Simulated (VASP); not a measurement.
# Gd (Fm-3m) in VASP: further runs, part 2 of 2

VASP 6.6.1.

## Step 5: Single point, PBEsol, collinear spin, ferromagnetic start

This run uses another cell than the first one, of 34.58 Å³/atom.

Contents of INCAR:

```
ALGO     = Normal         # electronic algorithm
EDIFF    = 1E-6           # SCF threshold, eV
ENCUT    = 520            # plane-wave cutoff, eV
GGA      = PS             # functional
ISIF     = 2              # what is computed and relaxed
ISMEAR   = -1             # smearing method
ISPIN    = 2              # spin polarisation
LASPH    = True           # aspherical terms in the spheres
LCHARG   = False          # write CHGCAR
LMAXMIX  = 6              # l up to which the mixer works
LORBIT   = 11             # projections on sites
LREAL    = False          # projectors in reciprocal space
LWAVE    = False          # write WAVECAR
MAGMOM   = 4.9            # initial moments
NBANDS   = 19             # bands
NELM     = 150            # most SCF steps
PREC     = Accurate       # precision mode
SIGMA    = 0.1            # smearing width, eV
```

Contents of KPOINTS:

```
k-points
0
Gamma
  10 10 10
```

Contents of POSCAR:

```
Gd
1.0
    0.0000000000      2.5858190000      2.5858190000
    2.5858190000      0.0000000000      2.5858190000
    2.5858190000      2.5858190000      0.0000000000
Gd
1
Direct
    0.0000000000      0.0000000000      0.0000000000
```

Potentials or basis: VASP PAW PBE potentials, release 64 (Gd).

Launch:

```console
> cat potpaw_PBE.64/Gd/POTCAR > POTCAR
> mpirun -np 1 vasp_std > vasp.out
```

OUTCAR:

```text
EDIFF = 1E-6
   ENCUT = 520
   GGA = PS
   ISIF = 2
   ISMEAR = -1
   ISPIN = 2
   LASPH = True
   LORBIT = 11
   LREAL = False
   NELM = 150
   PREC = Accurate

 ion  position               nearest neighbor table
   1  0.000  0.000  0.000-

  LATTYP: Found a face centered cubic cell.
 ALAT       =     5.1716380000

  Lattice vectors:

 A1 = (   0.0000000000,   2.5858190000,   2.5858190000)
 A2 = (   2.5858190000,   0.0000000000,   2.5858190000)
 A3 = (   2.5858190000,   2.5858190000,   0.0000000000)

Analysis of symmetry for initial positions (statically):
=====================================================================
 Subroutine PRICEL returns:
 Original cell was already a primitive cell.

 Routine SETGRP: Setting up the symmetry group for a
 face centered cubic supercell.

 Subroutine GETGRP returns: Found 48 space group operations
 (whereof 48 operations were pure point group operations)
 out of a pool of 48 trial point group operations.

The static configuration has the point symmetry O_h .

Analysis of symmetry for dynamics (positions and initial velocities):
[... 710 lines left out ...]

 k-point     1 :       0.0000    0.0000    0.0000
  band No.  band energies     occupation
      1     -39.3910      1.00000
      2     -17.2835      1.00000
      3     -17.2835      1.00000
      4     -17.2835      1.00000
      5      -1.5770      1.00000
      6       2.9976      0.03573
[... 517 lines left out ...]
     18      12.9551      0.00000
     19      14.1213      0.00000

 [... further k-points ...]

------------------------ aborting loop because EDIFF is reached ----------------------------------------

  FORCE on cell =-STRESS in cart. coord.  units (eV):
  Direction    XX          YY          ZZ          XY          YZ          ZX
  --------------------------------------------------------------------------------------
  -------------------------------------------------------------------------------------
  Total       -0.5938805     -0.5938805     -0.5938805      0.0000000     -0.0000000      0.0000000
  in kB      -27.5159987    -27.5159987    -27.5159987      0.0000000     -0.0000000      0.0000000
  external PRESSURE =     -27.5159987 kB  Pullay stress =       0.0000000 kB

 VOLUME and BASIS-vectors are now :
 -----------------------------------------------------------------------------
  energy-cutoff  :      520.00
  volume of cell :       34.58
      direct lattice vectors                 reciprocal lattice vectors
     0.000000000  2.585819000  2.585819000    -0.193362335  0.193362335  0.193362335
     2.585819000  0.000000000  2.585819000     0.193362335 -0.193362335  0.193362335
     2.585819000  2.585819000  0.000000000     0.193362335  0.193362335 -0.193362335

 POSITION                                       TOTAL-FORCE (eV/Angst)
 -----------------------------------------------------------------------------------
      0.00000      0.00000      0.00000        -0.000000     -0.000000     -0.000000
 -----------------------------------------------------------------------------------
    total drift:                               -0.000000     -0.000000     -0.000000

  FREE ENERGIE OF THE ION-ELECTRON SYSTEM (eV)
  ---------------------------------------------------
  free  energy   TOTEN  =       -11.9975005146 eV

  energy  without entropy=      -11.9085256347  energy(sigma->0) =      -11.95301307

 total charge

# of ion       s       p       d       f       tot
--------------------------------------------------
    1        2.070   5.545   0.545   7.017  15.177

 magnetization (x)

# of ion       s       p       d       f       tot
--------------------------------------------------
    1        0.002  -0.050   0.180   6.777   6.910
```

OSZICAR:

```text
N       E                     dE             d eps       ncg     rms          rms(c)
DAV:   1     0.978761843814E+02    0.97876E+02   -0.62610E+03  4611   0.470E+03
DAV:   2     0.572574180965E+01   -0.92150E+02   -0.82373E+02  4579   0.321E+02
[... 16 lines left out ...]
DAV:  19    -0.119979446095E+02   -0.10589E-03   -0.65140E-05  6509   0.996E-02    0.822E-01
DAV:  20    -0.119978275727E+02    0.11704E-03   -0.24188E-05  4957   0.119E-01    0.436E-01
DAV:  21    -0.119975099860E+02    0.31759E-03   -0.47691E-04  4447   0.496E-01    0.265E-01
DAV:  22    -0.119974993176E+02    0.10668E-04   -0.14435E-04  6391   0.215E-01    0.418E-02
DAV:  23    -0.119974988980E+02    0.41960E-06   -0.16549E-05  6131   0.270E-02    0.364E-02
DAV:  24    -0.119975006052E+02   -0.17072E-05   -0.74573E-07  2575   0.198E-02    0.319E-02
DAV:  25    -0.119975005146E+02    0.90611E-07   -0.22407E-07  2982   0.836E-03
   1 F= -.11997501E+02 E0= -.11953013E+02  d E =-.889749E-01  mag=     7.4554
```

It took 2.5 min on 1 thread of Intel Xeon 8481C, shared host; peak memory 0.21 GiB.

Results:

```yaml
Free_energy: -11.9975 eV
Pressure: -2.8 GPa
Net_moment: 7.46 μB per cell
Site_moments: Gd +6.91 μB
Valence_electrons_inside_the_program's_atomic_spheres: Gd 15.18
```

Levels at points of the mesh, in eV from the Fermi level:
Spin up:
```
           k point  band 11  band 12  band 13  band 14  band 15  band 16
(0.00, 0.00, 0.00)    -4.58    -4.58     1.32     1.32     1.32     3.47
(0.50, 0.00, 0.00)    -4.58    -2.42     0.73     1.17     1.17     5.06
(0.50, 0.50, 0.00)    -4.59    -2.13    -1.36     2.17     5.09     5.52
```
Spin down:
| k point | band 1 | band 2 | band 3 | band 4 | band 5 | band 6 | band 7 | band 8 | band 9 | band 10 |
| --- | --- | --- | --- | --- | --- | --- | --- | --- | --- | --- |
| (0.00, 0.00, 0.00) | -42.06 | -19.95 | -19.95 | -19.95 | -4.25 | 0.33 | 0.50 | 0.50 | 0.50 | 0.75 |
| (0.50, 0.00, 0.00) | -41.99 | -20.70 | -20.05 | -20.05 | -1.57 | 0.35 | 0.52 | 0.52 | 0.54 | 0.68 |
| (0.50, 0.50, 0.00) | -41.97 | -20.65 | -20.22 | -20.22 | -1.44 | -0.46 | 0.54 | 0.55 | 0.55 | 0.55 |

Caveat: the PAW data sets were made with another functional, which shifts forces and pressure a little; spin-orbit coupling is left out, which moves the levels of the heavy elements; semilocal functionals describe open f shells poorly, which spoils levels, moments and volumes. The state reached can hang on the start; a lower one may exist.

## Step 6: Overview

```csv
cell,gap on the mesh (eV),pressure (GPa),moment (μB)
"a = 3.504 Å, angles 60.0°, 1 atom",none,0.5,7.31
"a = 3.557 Å, angles 60.0°, 1 atom",none,-0.9,7.35
"a = 3.607 Å, angles 60.0°, 1 atom",none,-2.1,7.40
"a = 3.657 Å, angles 60.0°, 1 atom",none,-2.8,7.46
```

Alike in all rows: task single point; level PBEsol; potentials or basis VASP PAW PBE potentials, release 64 (Gd); spin collinear, ferromagnetic start; k mesh 10 × 10 × 10; cutoff (eV) 520; smearing fermi-dirac 0.1 eV.

Caveats: the PAW data sets were made with another functional, which shifts forces and pressure a little; spin-orbit coupling is left out, which moves the levels of the heavy elements; semilocal functionals describe open f shells poorly, which spoils levels, moments and volumes.

Absolute energies hang on the potentials; compare differences alone.
